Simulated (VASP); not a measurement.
# CaAlSiH: single point with LDA

The system is CaAlSiH.

```
Ca Al Si H
1.0
     4.08955    0.00000    0.00000
    -2.04478    3.54166    0.00000
     0.00000    0.00000    4.45758
Ca Al Si H
1 1 1 1
Cartesian
  0.0000 0.0000 4.4892
  2.0448 1.1806 2.0692
  0.0000 2.3611 2.5223
  2.0448 1.1806 0.3101
```

```
Program             : VASP 6.6.1
Task                : single point
Functional          : LDA
Potentials or basis : VASP PAW LDA potentials, release 64 (Ca_sv, Al, Si, H)
Cutoff              : 520 eV
k mesh              : 12 × 12 × 8
Occupations         : gaussian, width 0.01 eV
Spin                : no spin polarisation
```

```json
{"Pressure": "0.1 GPa", "Largest force": "0.006 eV/Å", "Band gap on the k mesh": "0.12 eV, indirect (least direct gap 0.97 eV)"}
```

Forces in eV/Å, atoms in the order of the input:
```
Ca   0.000  0.000  0.002
Al   0.000  0.000  0.005
Si   0.000  0.000 -0.001
H    0.000  0.000 -0.006
```

Levels at points of the mesh, in eV from the valence-band top:
| k point | band 6 | band 7 | band 8 | band 9 | band 10 | band 11 | band 12 | band 13 |
| --- | --- | --- | --- | --- | --- | --- | --- | --- |
| (0.00, 0.00, 0.00) | -4.59 | -2.02 | -1.36 | -1.36 | 1.17 | 2.27 | 2.27 | 3.26 |
| (0.50, 0.00, 0.00) | -7.22 | -3.36 | -2.26 | -1.18 | 0.17 | 1.87 | 2.34 | 2.41 |
| (0.00, 0.00, 0.50) | -6.95 | -0.78 | -0.78 | 0.00 | 0.97 | 0.97 | 1.84 | 1.84 |
| (0.50, 0.00, 0.50) | -6.24 | -5.20 | -2.50 | -2.49 | 0.81 | 2.71 | 3.78 | 4.13 |

It took 95 s on 1 thread of Intel(R) Xeon(R) Platinum 8488C (Sapphire Rapids) (shared host), peak memory 0.28 GiB.

A k mesh can miss the band edges.
